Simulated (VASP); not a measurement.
# TaTi6N8 (a cell with a defect) in VASP: further runs

The runs below take TaTi6N8 (a cell with a defect) through single point, with PBE.

All numbers are computed with VASP 6.6.1; they aren't measurements. Logs are shortened: lines on timing, memory, paths and dates and some standing lists are left out, and cuts for length are marked.

## 1. The cell of the first run

The cell holds a defect, 15 atoms: a = 6.006 Å, b = 6.006 Å, c = 6.006 Å, α = 60.00°, β = 60.00°, γ = 60.00°.

## 2. Single point, PBE

Input file INCAR:

```
SYSTEM = TaTi6N8
PREC     = Accurate       ! precision mode
ENCUT    = 520            ! plane-wave cutoff, eV
EDIFF    = 1E-6           ! SCF threshold, eV
ISMEAR   = 1              ! smearing method
SIGMA    = 0.1            ! smearing width, eV
LREAL    = .False.        ! projectors in reciprocal space
LASPH    = .True.         ! aspherical terms in the spheres
NELM     = 120            ! most SCF steps
ALGO     = Normal         ! electronic algorithm
ISIF     = 2              ! what is computed and relaxed
LWAVE    = .False.        ! write WAVECAR
LCHARG   = .False.        ! write CHGCAR
GGA      = PE             ! functional
NBANDS   = 74             ! bands
GGA_COMPAT= .False.
```

Input file KPOINTS:

```
regular mesh
0
Gamma
  4 4 4
  0 0 0
```

Input file POSCAR:

```
TaTi6N8
1.0
    0.0000000000      4.2465873400      4.2465873400
    4.2465873400      0.0000000000      4.2465873400
    4.2465873400      4.2465873400      0.0000000000
Ti N Ta
6 8 1
Direct
    0.0010141835      0.0011647860     -0.0012789266
   -0.0006381869      0.5022349280     -0.0017920509
   -0.0006725676      0.5021816395      0.4997716849
    0.5020335020     -0.0004392905     -0.0017769465
    0.5020030839     -0.0004931637      0.4997612562
    0.5009076422      0.5010516413     -0.0012374633
    0.2524061142      0.2525797784      0.2472590082
    0.2428610114      0.2430667392      0.7567939615
    0.2455577693      0.7559800994      0.2426827088
    0.2455765694      0.7559510484      0.7552963827
    0.7557851040      0.2457619656      0.2426860396
    0.7557584680      0.2457878977      0.7552791021
    0.7582699981      0.7584524518      0.2413902144
    0.7485159757      0.7487191353      0.7511295213
    0.0005383678      0.0007916085      0.4991028928
```

Potentials or basis: VASP PAW PBE potentials, release 64 (Ti_sv, N, Ta_pv).

The run is started by

```bash
cat potpaw_PBE.64/Ti_sv/POTCAR potpaw_PBE.64/N/POTCAR potpaw_PBE.64/Ta_pv/POTCAR > POTCAR
mpirun -np 1 vasp_std > vasp.out
```

OUTCAR:

```text
SYSTEM = TaTi6N8
   PREC = Accurate
   ENCUT = 520
   EDIFF = 1E-6
   ISMEAR = 1
   LREAL = .False.
   LASPH = .True.
   NELM = 120
   ISIF = 2
   GGA = PE

 ion  position               nearest neighbor table
   1  0.001  0.001  0.999-   8 2.05  13 2.06   9 2.07  11 2.07  10 2.08  12 2.08  15 3.00  15 3.00

   2  0.999  0.502  0.998-  14 2.11  13 2.12  10 2.12  11 2.12   8 2.13   7 2.13  15 3.00  15 3.01

   3  0.999  0.502  0.500-  14 2.11  13 2.12  12 2.12   9 2.12   8 2.13   7 2.13  15 3.00  15 3.01
[... 5 lines left out ...]
   6  0.501  0.501  0.999-  14 2.10   7 2.11  12 2.12  10 2.12  11 2.12   9 2.12
   7  0.252  0.253  0.247-   6 2.11   4 2.13   2 2.13   5 2.13   3 2.13  15 2.14
   8  0.243  0.243  0.757-   1 2.05   3 2.13   2 2.13   5 2.13   4 2.13
   9  0.246  0.756  0.243-   1 2.07   6 2.12   3 2.12   4 2.12  15 2.13
  10  0.246  0.756  0.755-   1 2.08   6 2.12   2 2.12   5 2.12  15 2.13
  11  0.756  0.246  0.243-   1 2.07   6 2.12   5 2.12   2 2.12  15 2.13
  12  0.756  0.246  0.755-   1 2.08   6 2.12   4 2.12   3 2.12  15 2.13
  13  0.758  0.758  0.241-   1 2.06   2 2.12   4 2.12   5 2.12   3 2.12
  14  0.749  0.749  0.751-   6 2.10   5 2.11   3 2.11   2 2.11   4 2.11  15 2.14
  15  0.001  0.001  0.499-  11 2.13  12 2.13  10 2.13   9 2.13   7 2.14  14 2.14   4 3.00   2 3.00
                             5 3.00   3 3.00   1 3.00   1 3.00   3 3.01   5 3.01   2 3.01   4 3.01

  LATTYP: Found a face centered cubic cell.
 ALAT       =     8.4931746800

  Lattice vectors:

 A1 = (   0.0000000000,   4.2465873400,   4.2465873400)
 A2 = (   4.2465873400,   0.0000000000,   4.2465873400)
 A3 = (   4.2465873400,   4.2465873400,   0.0000000000)

Analysis of symmetry for initial positions (statically):
=====================================================================
 Subroutine PRICEL returns:
 Original cell was already a primitive cell.

 Routine SETGRP: Setting up the symmetry group for a
 face centered cubic supercell.

 Subroutine GETGRP returns: Found  1 space group operations
 (whereof  1 operations were pure point group operations)
 out of a pool of 48 trial point group operations.

The static configuration has the point symmetry C_1 .

Analysis of symmetry for dynamics (positions and initial velocities):
=====================================================================
 Subroutine PRICEL returns:
 Original cell was already a primitive cell.

 Routine SETGRP: Setting up the symmetry group for a
 face centered cubic supercell.

 Subroutine GETGRP returns: Found  1 space group operations
 (whereof  1 operations were pure point group operations)
 out of a pool of 48 trial point group operations.

The dynamic configuration has the point symmetry C_1 .

 Subroutine INISYM returns: Found  1 space group operations
 (whereof  1 operations are pure point group operations),
 and found     1 'primitive' translations

----------------------------------------------------------------------------------------

                                     Primitive cell

  volume of cell :     153.1617

  direct lattice vectors                    reciprocal lattice vectors
     0.000000000  4.246587340  4.246587340    -0.117741603  0.117741603  0.117741603
     4.246587340  0.000000000  4.246587340     0.117741603 -0.117741603  0.117741603
     4.246587340  4.246587340  0.000000000     0.117741603  0.117741603 -0.117741603

  length of vectors
     6.005581410  6.005581410  6.005581410     0.203934438  0.203934438  0.203934438

  position of ions in fractional coordinates (direct lattice)
     0.001014183  0.001164786  0.998721073
     0.999361813  0.502234928  0.998207949
     0.999327432  0.502181640  0.499771685
     0.502033502  0.999560710  0.998223053
     0.502003084  0.999506836  0.499761256
     0.500907642  0.501051641  0.998762537
     0.252406114  0.252579778  0.247259008
     0.242861011  0.243066739  0.756793962
     0.245557769  0.755980099  0.242682709
     0.245576569  0.755951048  0.755296383
     0.755785104  0.245761966  0.242686040
     0.755758468  0.245787898  0.755279102
     0.758269998  0.758452452  0.241390214
     0.748515976  0.748719135  0.751129521
     0.000538368  0.000791609  0.499102893

  ion indices of the primitive-cell ions
   primitive index   ion index
                 1           1
                 2           2
[... 28 lines left out ...]

  Length of vectors
     0.050983610  0.050983610  0.050983610

  Shift w.r.t. Gamma in fractional coordinates (k-lattice)
     0.000000000  0.000000000  0.000000000

 Subroutine IBZKPT returns following result:
 ===========================================

 Found     36 irreducible k-points:

 Following reciprocal coordinates:
            Coordinates               Weight
  0.000000  0.000000  0.000000      1.000000
  0.250000  0.000000  0.000000      2.000000
  0.000000  0.250000  0.000000      2.000000
  0.000000  0.000000  0.250000      2.000000
  0.250000  0.250000  0.250000      2.000000
  0.500000  0.000000  0.000000      1.000000
[... 16 lines left out ...]
  0.250000  0.500000  0.500000      2.000000
  0.500000  0.000000  0.250000      2.000000
 [... further k-points ...]
   k-points           NKPTS =     36   k-points in BZ     NKDIM =     36   number of bands    NBANDS=     74
   number of dos      NEDOS =    301   number of ions     NIONS =     15
   total plane-waves  NPLWV = 110592
   dimension x,y,z NGX =    48 NGY =   48 NGZ =   48
   dimension x,y,z NGXF=    96 NGYF=   96 NGZF=   96
   ions per type =               6   8   1
   NGX,Y,Z   is equivalent  to a cutoff of  13.29, 13.29, 13.29 a.u.
   NGXF,Y,Z  is equivalent  to a cutoff of  26.57, 26.57, 26.57 a.u.
 SYSTEM =  TaTi6N8
   PREC   = accura    normal or accurate (medium, high low for compatibility)
   ISTART =      0    job   : 0-new  1-cont  2-samecut
   ICHARG =      2    charge: 1-file 2-atom 10-const
   ISPIN  =      1    spin polarized calculation?
   LNONCOLLINEAR =      F non collinear calculations
   LSORBIT =      F    spin-orbit coupling
   LASPH  =      T    aspherical Exc in radial PAW
   ENCUT  =  520.0 eV  38.22 Ry    6.18 a.u.  11.17 11.17 11.17*2*pi/ulx,y,z
   NELM   =    120;   NELMIN=  2; NELMDL= -5     # of ELM steps
   EDIFF  = 0.1E-05   stopping-criterion for ELM
   LREAL  =      F    real-space projection
   EDIFFG = 0.1E-04   stopping-criterion for IOM
   NSW    =      0    number of steps for IOM
   IBRION =     -1    ionic relax: 0-MD 1-quasi-New 2-CG
   NFREE  =      0    steps in history (QN), initial steepest desc. (CG)
   ISIF   =      2    stress and relaxation
   ISYM   =      2    0-nonsym 1-usesym 2-fastsym
   POTIM  = 0.5000    time-step for ionic-motion
   TEBEG  =    0.0;   TEEND  =   0.0 temperature during run
   PSTRESS=    0.0 pullay stress
   NELECT =     123.0000    total number of electrons
   NUPDOWN=      -1.0000    fix difference up-down
   EMIN   =  10.00;   EMAX   =-10.00  energy-range for DOS
   EFERMI =   0.00;   METHOD = LEGACY
   ISMEAR =     1;   SIGMA  =   0.10  broadening in eV -4-tet -1-fermi 0-gaus
   EFERMI_NEDOS =   21; number of points for ismear=-14 and -15
   IALGO  =     38    algorithm
   IMIX   =      4    mixing-type and parameters
     AMIX     =   0.40;   BMIX     =  1.00
     AMIX_MAG =   1.60;   BMIX_MAG =  1.00
  volume/ion in A,a.u.               =      10.21        68.91
  Fermi-wavevector in a.u.,A,eV,Ry     =   1.521691  2.875579 31.504882  2.315544
  Thomas-Fermi vector in A             =   2.630372
   LORBIT       =      0    0 simple, 1 ext, 2 COOP (PROOUT), +10 PAW based schemes
   GGA     = PE    functional components
   LHFCALC =     F    Hartree Fock is set to
   AEXX    =    0.0000 exact exchange contribution
   IVDW    =     0    specifies the selected vdW correction
   LEPSILON=     F    determine dielectric tensor
   LRPA    =     F    only Hartree local field effects (RPA)
 non-spin polarized calculation
 Methfessel and Paxton  Order N= 1 SIGMA  =   0.10
  energy-cutoff  :      520.00
  volume of cell :      153.16
 maximum number of plane-waves:      4156
 NGX is ok and might be reduce to    48
   NGX = 23   NGY = 23   NGZ = 23

 number of electron     123.0000016 magnetization

 Free energy of the ion-electron system (eV)
  ---------------------------------------------------
  ext. energy  EPLUGINS =         0.00000000
  ---------------------------------------------------
  free energy    TOTEN  =      -148.59633639 eV

  energy without entropy =     -148.58915764  energy(sigma->0) =     -148.59394348

 E-fermi :   9.4944     XC(G=0): -12.5258

 val. band max:        9.4853500302   @ k =   0.0000   0.0000   0.0000
 cond. band min:       9.4946620862   @ k =   0.0000   0.5000   0.0000
 fundamental gap:      0.0093120560
 Fermi energy:         9.4944410538

 k-point     1 :       0.0000    0.0000    0.0000
  band No.  band energies     occupation
      1     -48.3982      2.00000
      2     -48.3518      2.00000
      3     -48.3517      2.00000
      4     -48.3219      2.00000
      5     -48.2931      2.00000
      6     -48.0912      2.00000
[... 1813 lines left out ...]
     72      11.3790     -0.00000
     73      11.4612     -0.00000

 [... further k-points ...]

 [bands above 73 left out]

------------------------ aborting loop because EDIFF is reached ----------------------------------------

  FORCE on cell =-STRESS in cart. coord.  units (eV):
  Direction    XX          YY          ZZ          XY          YZ          ZX
  --------------------------------------------------------------------------------------
  -------------------------------------------------------------------------------------
  Total       -1.1636646     -1.1645850      0.8758711      0.7183731     -0.0006371      0.0025416
  in kB      -12.1727369    -12.1823643      9.1622177      7.5146797     -0.0066647      0.0265871
  external PRESSURE =      -5.0642945 kB  Pullay stress =       0.0000000 kB

 VOLUME and BASIS-vectors are now :
 -----------------------------------------------------------------------------
  energy-cutoff  :      520.00
  volume of cell :      153.16
      direct lattice vectors                 reciprocal lattice vectors
     0.000000000  4.246587340  4.246587340    -0.117741603  0.117741603  0.117741603
     4.246587340  0.000000000  4.246587340     0.117741603 -0.117741603  0.117741603
     4.246587340  4.246587340  0.000000000     0.117741603  0.117741603 -0.117741603

 POSITION                                       TOTAL-FORCE (eV/Angst)
 -----------------------------------------------------------------------------------
      4.24610      4.24546      0.00925        -0.001671     -0.002764     -0.002084
      6.37176      8.48285      6.37666        -0.001185      0.001431     -0.000108
      4.25488      6.36606      6.37629        -0.002491      0.000888      0.001104
      8.48376      6.37097      6.37665         0.000356     -0.001357     -0.000236
      6.36677      4.25408      6.37629         0.001269     -0.002096      0.000668
      6.36909      6.36848      4.25491         0.000560     -0.000379     -0.002863
      2.12261      2.12187      2.14447         0.001138     -0.000198      0.025349
      4.24600      4.24512      2.06353        -0.000413      0.000556      0.017067
      4.24091      2.07336      4.25312        -0.028622      0.016262     -0.000151
      6.41764      4.25029      4.25307        -0.014719      0.028770      0.000344
      2.07424      4.24009      4.25316         0.015731     -0.029430     -0.000952
      4.25112      6.41675      4.25315         0.029434     -0.014025     -0.000853
      4.24592      4.24514      6.44089         0.000741      0.000085     -0.013077
      6.36924      6.36838      6.35814         0.000666      0.000827     -0.022645
      2.12285      2.12177      0.00565        -0.000793      0.001431     -0.001563
 -----------------------------------------------------------------------------------
    total drift:                                0.000049      0.000088     -0.000719

  FREE ENERGIE OF THE ION-ELECTRON SYSTEM (eV)
  ---------------------------------------------------
  free  energy   TOTEN  =      -148.5963363943 eV

  energy  without entropy=     -148.5891576420  energy(sigma->0) =     -148.59394348
```

Run time: 18 min. Hardware: 1 thread of Oxide Virtual Turin-like, shared host; peak memory 0.47 GiB.

What came out:

```yaml
Free_energy: -148.5963 eV
Pressure: -0.5 GPa
Largest_force: 0.033 eV/Å
Band_gap_on_the_k_mesh: zero (an odd number of electrons rules out a gap without spin polarisation)
```

Forces in eV/Å, atoms in the order of the input:
```
Ti  -0.002 -0.003 -0.002
Ti  -0.001  0.001  0.000
Ti  -0.002  0.001  0.001
Ti   0.000 -0.001  0.000
Ti   0.001 -0.002  0.001
Ti   0.001  0.000 -0.003
N    0.001  0.000  0.025
N    0.000  0.001  0.017
N   -0.029  0.016  0.000
N   -0.015  0.029  0.000
N    0.016 -0.029 -0.001
N    0.029 -0.014 -0.001
N    0.001  0.000 -0.013
N    0.001  0.001 -0.023
Ta  -0.001  0.001 -0.002
```

Levels at points of the mesh, in eV from the Fermi level:
| k point | band 58 | band 59 | band 60 | band 61 | band 62 | band 63 | band 64 | band 65 |
| --- | --- | --- | --- | --- | --- | --- | --- | --- |
| (0.00, 0.00, 0.00) | -2.55 | -2.44 | -1.42 | -1.41 | -1.34 | -0.01 | 0.03 | 0.05 |
| (0.50, 0.00, 0.00) | -2.18 | -2.02 | -0.26 | -0.10 | -0.09 | -0.03 | 0.00 | 0.14 |
| (0.00, 0.50, 0.00) | -2.18 | -2.02 | -0.26 | -0.10 | -0.09 | -0.03 | 0.00 | 0.14 |
| (0.00, 0.00, 0.50) | -2.17 | -2.13 | -0.18 | -0.15 | -0.10 | -0.05 | 0.01 | 0.14 |
| (0.50, 0.50, 0.50) | -2.17 | -2.13 | -0.18 | -0.15 | -0.10 | -0.05 | 0.01 | 0.14 |
| (0.50, 0.50, 0.00) | -2.56 | -2.55 | -1.86 | -0.81 | 0.87 | 0.99 | 1.08 | 1.10 |
| (0.00, 0.50, 0.50) | -2.55 | -2.48 | -2.20 | -0.57 | 1.01 | 1.04 | 1.05 | 1.09 |
| (0.50, 0.00, 0.50) | -2.55 | -2.48 | -2.20 | -0.57 | 1.01 | 1.04 | 1.05 | 1.09 |

Caveat: spin-orbit coupling is left out, which moves the levels of the heavy elements; an odd number of electrons without spin polarisation forces a metal; a magnetic or distorted state may lie lower.

## 3. Single point, PBE

Input file INCAR:

```
  ALGO = Normal
  EDIFF = 1E-6
  ENCUT = 520
  GGA = PE
  GGA_COMPAT = False
  ISIF = 2
  ISMEAR = 1
  LASPH = True
  LCHARG = True
  LELF = True
  LREAL = False
  LVHAR = True
  LWAVE = False
  NBANDS = 74
  NELM = 120
  PREC = Accurate
  SIGMA = 0.1
```

Input file KPOINTS:

```
k-points
0
Gamma
  4 4 4
```

Input file POSCAR:

```
TaTi6N8
1.0
    0.0000000000      4.2465873400      4.2465873400
    4.2465873400      0.0000000000      4.2465873400
    4.2465873400      4.2465873400      0.0000000000
Ti N Ta
6 8 1
Direct
    0.0003245006      0.0003600425     -0.0004335431
    0.0001512202      0.5005386570     -0.0001632772
   -0.0000309343      0.5005258368      0.4994305420
    0.5003324805      0.0001532210     -0.0001257260
    0.5005562850     -0.0000319459      0.4992757297
    0.5003145163      0.5002742489     -0.0003176949
    0.2578840157      0.2579726226      0.2419719414
    0.2481753449      0.2483749712      0.7516642433
    0.2553097612      0.7451551134      0.2433277662
    0.2553528292      0.7451616593      0.7560381448
    0.7451170198      0.2554045987      0.2433600242
    0.7450802138      0.2553397912      0.7560310503
    0.7521036467      0.7523050943      0.2477699859
    0.7424628316      0.7425068193      0.7574448341
   -0.4998280528      0.5002230247      0.4997484408
```

Potentials or basis: VASP PAW PBE potentials, release 64 (Ti_sv, N, Ta_pv).

The run is started by

```bash
cat potpaw_PBE.64/Ti_sv/POTCAR potpaw_PBE.64/N/POTCAR potpaw_PBE.64/Ta_pv/POTCAR > POTCAR
mpirun -np 1 vasp_std > vasp.out
```

It took 24 min on 1 thread of Oxide Virtual Turin-like, shared host; peak memory 0.49 GiB.

It converged, with:

| Item | Value |
| --- | --- |
| Free energy | -148.5962 eV |
| Pressure | -0.5 GPa |
| Largest force | 0.035 eV/Å |
| Band gap on the k mesh | zero (an odd number of electrons rules out a gap without spin polarisation) |

Forces in eV/Å, atoms in the order of the input:
```
Ti   0.000  0.000 -0.012
Ti   0.013 -0.004 -0.007
Ti   0.000  0.002  0.000
Ti  -0.003  0.008 -0.002
Ti   0.013  0.002 -0.004
Ti   0.000 -0.003 -0.002
N   -0.001  0.001 -0.009
N   -0.008  0.001 -0.016
N    0.015 -0.029  0.001
N    0.028 -0.016  0.000
N   -0.033  0.012 -0.001
N   -0.013  0.030  0.004
N   -0.010 -0.002  0.030
N   -0.002 -0.002  0.019
Ta  -0.001 -0.003  0.001
```

Stress tensor (GPa, compression positive):
```
-1.22  0.73  0.00
 0.73 -1.22  0.00
 0.00  0.00  0.92
```

Levels at points of the mesh, in eV from the Fermi level:
```
           k point  band 57  band 58  band 59  band 60  band 61  band 62  band 63  band 64  band 65  band 66
(0.00, 0.00, 0.00)    -2.55    -2.55    -2.44    -1.41    -1.41    -1.33    -0.01     0.04     0.06     0.98
(0.50, 0.00, 0.00)    -3.95    -2.18    -2.01    -0.25    -0.07    -0.06    -0.05    -0.03     0.14     0.71
(0.00, 0.50, 0.00)    -3.95    -2.18    -2.01    -0.25    -0.07    -0.06    -0.05    -0.03     0.14     0.71
(0.00, 0.00, 0.50)    -3.90    -2.17    -2.13    -0.18    -0.13    -0.08    -0.05     0.00     0.14     0.67
(0.50, 0.50, 0.50)    -3.90    -2.17    -2.13    -0.18    -0.13    -0.08    -0.05     0.00     0.14     0.67
(0.50, 0.50, 0.00)    -2.60    -2.56    -2.55    -1.86    -0.80     0.87     0.99     1.09     1.11     1.16
(0.00, 0.50, 0.50)    -2.71    -2.55    -2.48    -2.19    -0.56     1.01     1.05     1.05     1.09     1.23
(0.50, 0.00, 0.50)    -2.71    -2.55    -2.48    -2.19    -0.56     1.01     1.05     1.05     1.09     1.23
```

Caveat: spin-orbit coupling is left out, which moves the levels of the heavy elements; an odd number of electrons without spin polarisation forces a metal; a magnetic or distorted state may lie lower.
